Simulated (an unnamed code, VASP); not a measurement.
# One calculation of ZrTaN, two programs

```
Zr Ta N
1.0
     3.32988    0.00000    0.00000
     0.00000    3.32988    0.00000
     0.00000    0.00000    7.90412
Zr Ta N
2 2 2
Cartesian
  0.0000 1.6649 5.0561
  1.6649 0.0000 2.8480
  1.6649 0.0000 7.1817
  0.0000 1.6649 0.7224
  0.0000 1.6649 2.8331
  1.6649 0.0000 5.0710
```

Change from the starting cell: species swapped into the TaMoN type (P4/nmm, No. 129).

Alike in both runs: task single point; functional PBE; k mesh 6 × 6 × 2; occupations gaussian, width 0.1 eV; collinear spin.

```csv
,VASP,unnamed code
version,VASP 6.6.1,unnamed code
potentials or method,"VASP PAW PBE potentials, release 64 (Zr_sv, Ta_pv, N)","scalar-relativistic, plane waves, PAW"
plane-wave cutoff (eV),600,420
valence electrons in the cell,56,60
```

|  | VASP | unnamed code | unnamed code less VASP |
| --- | --- | --- | --- |
| gap on the k mesh at the Fermi level (eV) | none | none | - |
| pressure (GPa) | 0.0 | -0.2 | -0.16 |
| traceless stress, the component that is largest in VASP (GPa) | 0.02 | -0.10 | -0.127 |
| rms of the force components (eV/Å) | 0.008 | 0.009 | +0.0009 |
| net moment per atom (μB) | 0.00 | 0.00 | 0.000 |

Atom by atom the forces differ by 0.014 eV/Å (rms over components). A gap of «none» marks a metal or a gap that the smearing closes. VASP's potentials hold 56 valence electrons a cell and the unnamed code's 60, so a difference there can come from the potentials and not from the codes. The unnamed code's warnings: seeded moment not kept.

The k mesh is coarse, so the values compare programs but aren't converged. Spin-orbit coupling is off throughout.

Cost of the runs:

|  | VASP | unnamed code |
| --- | --- | --- |
| wall time | not given | 16 s |
| run on | 1 core | 1 thread |
| processor | AMD EPYC 9755 | Arm Neoverse V1 |
| launch command | `mpirun -np 1 vasp_std > vasp.out` | `dft run input.yaml --threads 1 --pin off --max-ram 2560MiB --backend cpu --events-out ev --progress --plain --runs-dir out` |

Each run was timed once on a shared host, so it is rough. A run may also have computed things that aren't shown. The unnamed code was a development build. These times show the scale of the cost.
